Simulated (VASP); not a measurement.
# Hg (P6_3/mmc) in VASP: single point with PBEsol

Aim: the single point of Hg with PBEsol.

Everything below comes from runs of VASP 6.6.1. Logs are shortened: lines on timing, memory, paths and dates and some standing lists are left out, and cuts for length are marked.

## (1) The cell of the first run

Symmetry: P6_3/mmc, No. 194, hexagonal system. The conventional cell has a = 3.442 Å, b = 3.442 Å, c = 11.062 Å, α = 90.00°, β = 90.00°, γ = 120.00°. Within 4.5 Å of Hg (site symmetry -3m) lie 12 Hg at 3.41 to 3.44 Å. Hg (site symmetry -6m2) has 12 Hg at 3.41 to 3.44 Å within 4.5 Å.

## (2) Single point, PBEsol

The input, INCAR:

```
PREC = Accurate
ENCUT = 500
EDIFF = 1E-6
ISMEAR = -1
SIGMA = 0.15
LREAL = F
LASPH = T
NELM = 120
ALGO = Normal
ISIF = 2
LWAVE = F
LCHARG = T
GGA = PS
LELF = T
LVHAR = T
NBANDS = 32
GGA_COMPAT = F
```

The input, KPOINTS:

```
regular mesh
0
Gamma
  7 7 2
```

The input, POSCAR:

```
Hg
1.0
    3.4419409900      0.0000000000      0.0000000000
   -1.7209704900      2.9808083400      0.0000000000
    0.0000000000      0.0000000000     11.0623313100
Hg
4
Direct
    0.0000000000      0.0000000000      0.0000000000
    0.3333333300      0.6666666700      0.2500000000
    0.0000000000      0.0000000000      0.5000000000
    0.6666666700      0.3333333300      0.7500000000
```

Potentials or basis: VASP PAW PBE potentials, release 64 (Hg).

Command:

```
$ cat potpaw_PBE.64/Hg/POTCAR > POTCAR
$ mpirun -np 1 vasp_std > vasp.out
```

OUTCAR:

```text
PREC = Accurate
   ENCUT = 500
   EDIFF = 1E-6
   ISMEAR = -1
   LREAL = F
   LASPH = T
   NELM = 120
   ISIF = 2
   GGA = PS

 ion  position               nearest neighbor table
   1  0.000  0.000  0.000-   2 3.41   4 3.41   4 3.41   2 3.41   4 3.41   2 3.41
   2  0.333  0.667  0.250-   1 3.41   3 3.41   1 3.41   3 3.41   1 3.41   3 3.41
   3  0.000  0.000  0.500-   2 3.41   4 3.41   4 3.41   2 3.41   4 3.41   2 3.41
   4  0.667  0.333  0.750-   1 3.41   3 3.41   1 3.41   3 3.41   1 3.41   3 3.41

  LATTYP: Found a hexagonal cell.
 ALAT       =     3.4419409900
 C/A-ratio  =     3.2139805250

  Lattice vectors:

 A1 = (   3.4419409900,   0.0000000000,   0.0000000000)
 A2 = (  -1.7209704900,   2.9808083400,   0.0000000000)
 A3 = (   0.0000000000,   0.0000000000,  11.0623313100)

Analysis of symmetry for initial positions (statically):
=====================================================================
 Subroutine PRICEL returns:
 Original cell was already a primitive cell.

 Routine SETGRP: Setting up the symmetry group for a
 hexagonal supercell.

 Subroutine GETGRP returns: Found 24 space group operations
 (whereof 12 operations were pure point group operations)
 out of a pool of 24 trial point group operations.

The static configuration has the point symmetry D_3d.
 The point group associated with its full space group is D_6h.

Analysis of symmetry for dynamics (positions and initial velocities):
=====================================================================
 Subroutine PRICEL returns:
 Original cell was already a primitive cell.

 Routine SETGRP: Setting up the symmetry group for a
 hexagonal supercell.

 Subroutine GETGRP returns: Found 24 space group operations
 (whereof 12 operations were pure point group operations)
 out of a pool of 24 trial point group operations.

The dynamic configuration has the point symmetry D_3d.
 The point group associated with its full space group is D_6h.

 Subroutine INISYM returns: Found 24 space group operations
 (whereof 12 operations are pure point group operations),
 and found     1 'primitive' translations

----------------------------------------------------------------------------------------

                                     Primitive cell

  volume of cell :     113.4969

  direct lattice vectors                    reciprocal lattice vectors
     3.441940990  0.000000000  0.000000000     0.290533743  0.167739734  0.000000000
    -1.720970490  2.980808340  0.000000000     0.000000000  0.335479469  0.000000000
     0.000000000  0.000000000 11.062331310     0.000000000  0.000000000  0.090396859

  length of vectors
     3.441940990  3.441940991 11.062331310     0.335479469  0.335479469  0.090396859

  position of ions in fractional coordinates (direct lattice)
     0.000000000  0.000000000  0.000000000
     0.333333330  0.666666670  0.250000000
     0.000000000  0.000000000  0.500000000
     0.666666670  0.333333330  0.750000000

  ion indices of the primitive-cell ions
   primitive index   ion index
                 1           1
                 2           2
                 3           3
                 4           4

----------------------------------------------------------------------------------------

 KPOINTS: regular mesh

Automatic generation of k-mesh.
 Grid dimensions read from file:
 generate k-points for:    7    7    2

 Generating k-lattice:

  Cartesian coordinates                     Fractional coordinates (reciprocal lattice)
     0.041504820  0.023962819  0.000000000     0.142857143  0.000000000  0.000000000
     0.000000000  0.047925638  0.000000000     0.000000000  0.142857143  0.000000000
     0.000000000  0.000000000  0.045198429     0.000000000  0.000000000  0.500000000

  Length of vectors
     0.047925638  0.047925638  0.045198429

  Shift w.r.t. Gamma in fractional coordinates (k-lattice)
     0.000000000  0.000000000  0.000000000

 Subroutine IBZKPT returns following result:
 ===========================================

 Found     16 irreducible k-points:

 Following reciprocal coordinates:
            Coordinates               Weight
  0.000000  0.000000  0.000000      1.000000
  0.142857  0.000000  0.000000      6.000000
  0.285714  0.000000  0.000000      6.000000
  0.428571  0.000000  0.000000      6.000000
  0.142857  0.142857  0.000000      6.000000
  0.285714  0.142857  0.000000     12.000000
[... 8 lines left out ...]
  0.428571  0.142857  0.500000      6.000000
  0.285714  0.285714  0.500000      6.000000
   k-points           NKPTS =     16   k-points in BZ     NKDIM =     16   number of bands    NBANDS=     32
   number of dos      NEDOS =    301   number of ions     NIONS =      4
   total plane-waves  NPLWV =  65856
   dimension x,y,z NGX =    28 NGY =   28 NGZ =   84
   dimension x,y,z NGXF=    56 NGYF=   56 NGZF=  168
   ions per type =               4
   NGX,Y,Z   is equivalent  to a cutoff of  13.52, 13.52, 12.62 a.u.
   NGXF,Y,Z  is equivalent  to a cutoff of  27.05, 27.05, 25.25 a.u.
 SYSTEM =  unknown system
   PREC   = accura    normal or accurate (medium, high low for compatibility)
   ISTART =      0    job   : 0-new  1-cont  2-samecut
   ICHARG =      2    charge: 1-file 2-atom 10-const
   ISPIN  =      1    spin polarized calculation?
   LNONCOLLINEAR =      F non collinear calculations
   LSORBIT =      F    spin-orbit coupling
   LASPH  =      T    aspherical Exc in radial PAW
   ENCUT  =  500.0 eV  36.75 Ry    6.06 a.u.   6.28  6.28 20.17*2*pi/ulx,y,z
   NELM   =    120;   NELMIN=  2; NELMDL= -5     # of ELM steps
   EDIFF  = 0.1E-05   stopping-criterion for ELM
   LREAL  =      F    real-space projection
   EDIFFG = 0.1E-04   stopping-criterion for IOM
   NSW    =      0    number of steps for IOM
   IBRION =     -1    ionic relax: 0-MD 1-quasi-New 2-CG
   NFREE  =      0    steps in history (QN), initial steepest desc. (CG)
   ISIF   =      2    stress and relaxation
   ISYM   =      2    0-nonsym 1-usesym 2-fastsym
   POTIM  = 0.5000    time-step for ionic-motion
   TEBEG  =    0.0;   TEEND  =   0.0 temperature during run
   PSTRESS=    0.0 pullay stress
   NELECT =      48.0000    total number of electrons
   NUPDOWN=      -1.0000    fix difference up-down
   EMIN   =  10.00;   EMAX   =-10.00  energy-range for DOS
   EFERMI =   0.00;   METHOD = LEGACY
   ISMEAR =    -1;   SIGMA  =   0.15  broadening in eV -4-tet -1-fermi 0-gaus
   EFERMI_NEDOS =   21; number of points for ismear=-14 and -15
   IALGO  =     38    algorithm
   IMIX   =      4    mixing-type and parameters
     AMIX     =   0.40;   BMIX     =  1.00
     AMIX_MAG =   1.60;   BMIX_MAG =  1.00
  volume/ion in A,a.u.               =      28.37       191.48
  Fermi-wavevector in a.u.,A,eV,Ry     =   1.228836  2.322163 20.545307  1.510037
  Thomas-Fermi vector in A             =   2.363746
   LORBIT       =      0    0 simple, 1 ext, 2 COOP (PROOUT), +10 PAW based schemes
   GGA     = PS    functional components
   LHFCALC =     F    Hartree Fock is set to
   AEXX    =    0.0000 exact exchange contribution
   IVDW    =     0    specifies the selected vdW correction
   LEPSILON=     F    determine dielectric tensor
   LRPA    =     F    only Hartree local field effects (RPA)
 non-spin polarized calculation
  energy-cutoff  :      500.00
  volume of cell :      113.50
 maximum number of plane-waves:      2932
 NGX is ok and might be reduce to    28

 number of electron      48.0000000 magnetization

 Free energy of the ion-electron system (eV)
  ---------------------------------------------------
  ext. energy  EPLUGINS =         0.00000000
  ---------------------------------------------------
  free energy    TOTEN  =        -2.00370426 eV

  energy without entropy =       -1.93228983  energy(sigma->0) =       -1.96799705

 E-fermi :   0.9139     XC(G=0): -10.0587

 val. band max:        0.7714868939   @ k =   0.2857   0.1429   0.0000
 cond. band min:       1.0021642017   @ k =   0.1429   0.0000   0.0000
 fundamental gap:      0.2306773078
 Fermi energy:         0.9139341050

 k-point     1 :       0.0000    0.0000    0.0000
  band No.  band energies     occupation
      1      -6.4727      2.00000
      2      -5.8270      2.00000
      3      -5.6921      2.00000
      4      -5.6864      2.00000
      5      -5.2161      2.00000
      6      -5.2161      2.00000
[... 24 lines left out ...]
     31      13.0665      0.00000
     32      13.1024      0.00000

 k-point     2 :       0.1429    0.0000    0.0000
  band No.  band energies     occupation
      1      -6.1048      2.00000
      2      -5.6754      2.00000
      3      -5.4775      2.00000
      4      -5.4747      2.00000
      5      -5.2792      2.00000
      6      -5.2460      2.00000
[... 24 lines left out ...]
     31      10.5619      0.00000
     32      12.0462      0.00000

 k-point     3 :       0.2857    0.0000    0.0000
  band No.  band energies     occupation
      1      -5.6961      2.00000
      2      -5.6488      2.00000
      3      -5.5582      2.00000
      4      -5.4509      2.00000
      5      -5.4381      2.00000
      6      -5.3006      2.00000
[... 24 lines left out ...]
     31       8.7512      0.00000
     32       8.9443      0.00000

 k-point     4 :       0.4286    0.0000    0.0000
  band No.  band energies     occupation
      1      -5.8178      2.00000
      2      -5.7762      2.00000
      3      -5.7725      2.00000
      4      -5.5678      2.00000
      5      -5.5520      2.00000
      6      -5.3425      2.00000
[... 24 lines left out ...]
     31       7.6741      0.00000
     32       9.5131      0.00000

 k-point     5 :       0.1429    0.1429    0.0000
  band No.  band energies     occupation
      1      -5.5826      2.00000
      2      -5.4740      2.00000
      3      -5.4664      2.00000
      4      -5.3911      2.00000
      5      -5.3522      2.00000
      6      -5.3233      2.00000
[... 304 lines left out ...]
     31       9.7762      0.00000
     32       9.7762      0.00000

 k-point    14 :       0.2857    0.1429    0.5000
  band No.  band energies     occupation
      1      -5.5868      2.00000
      2      -5.5868      2.00000
      3      -5.5291      2.00000
      4      -5.5291      2.00000
      5      -5.4543      2.00000
      6      -5.4543      2.00000
[... 24 lines left out ...]
     31       7.2005      0.00000
     32       7.2005      0.00000

 k-point    15 :       0.4286    0.1429    0.5000
  band No.  band energies     occupation
      1      -5.6254      2.00000
      2      -5.6254      2.00000
      3      -5.5750      2.00000
      4      -5.5750      2.00000
      5      -5.5725      2.00000
      6      -5.5725      2.00000
[... 24 lines left out ...]
     31       7.8883      0.00000
     32       7.8883      0.00000

 k-point    16 :       0.2857    0.2857    0.5000
  band No.  band energies     occupation
      1      -5.5831      2.00000
      2      -5.5831      2.00000
      3      -5.4649      2.00000
      4      -5.4649      2.00000
      5      -5.2806      2.00000
      6      -5.2806      2.00000
[... 24 lines left out ...]
     31       5.7749      0.00000
     32       5.7749      0.00000

------------------------ aborting loop because EDIFF is reached ----------------------------------------

  FORCE on cell =-STRESS in cart. coord.  units (eV):
  Direction    XX          YY          ZZ          XY          YZ          ZX
  --------------------------------------------------------------------------------------
  -------------------------------------------------------------------------------------
  Total       -1.8924257     -1.8924257     -1.7440881     -0.0000000      0.0000000     -0.0000000
  in kB      -26.7143919    -26.7143920    -24.6203863     -0.0000000      0.0000000     -0.0000000
  external PRESSURE =     -26.0163900 kB  Pullay stress =       0.0000000 kB

 VOLUME and BASIS-vectors are now :
 -----------------------------------------------------------------------------
  energy-cutoff  :      500.00
  volume of cell :      113.50
      direct lattice vectors                 reciprocal lattice vectors
     3.441940990  0.000000000  0.000000000     0.290533743  0.167739734  0.000000000
    -1.720970490  2.980808340  0.000000000     0.000000000  0.335479469  0.000000000
     0.000000000  0.000000000 11.062331310     0.000000000  0.000000000  0.090396859

 POSITION                                       TOTAL-FORCE (eV/Angst)
 -----------------------------------------------------------------------------------
      0.00000      0.00000      0.00000        -0.000000      0.000000      0.000000
     -0.00000      1.98721      2.76558        -0.000000      0.000000      0.000000
      0.00000      0.00000      5.53117        -0.000000      0.000000      0.000000
      1.72097      0.99360      8.29675         0.000000     -0.000000      0.000000
 -----------------------------------------------------------------------------------
    total drift:                               -0.000000      0.000000      0.000000

  FREE ENERGIE OF THE ION-ELECTRON SYSTEM (eV)
  ---------------------------------------------------
  free  energy   TOTEN  =        -2.0037042636 eV

  energy  without entropy=       -1.9322898280  energy(sigma->0) =       -1.96799705
```

Wall time 54 s (1 thread of Intel Xeon 8481C, shared host); peak memory 0.25 GiB.

What came out:

```
Free energy            : -2.0037 eV
Pressure               : -2.6 GPa
Band gap on the k mesh : zero (bands 24 and 25 overlap by 0.39 eV)
```

Caveat: the PAW data sets were made with another functional, which shifts forces and pressure a little; spin-orbit coupling is left out, which moves the levels of the heavy elements.

The gap in the log of VASP goes by the Fermi energy; the results here count the filled bands.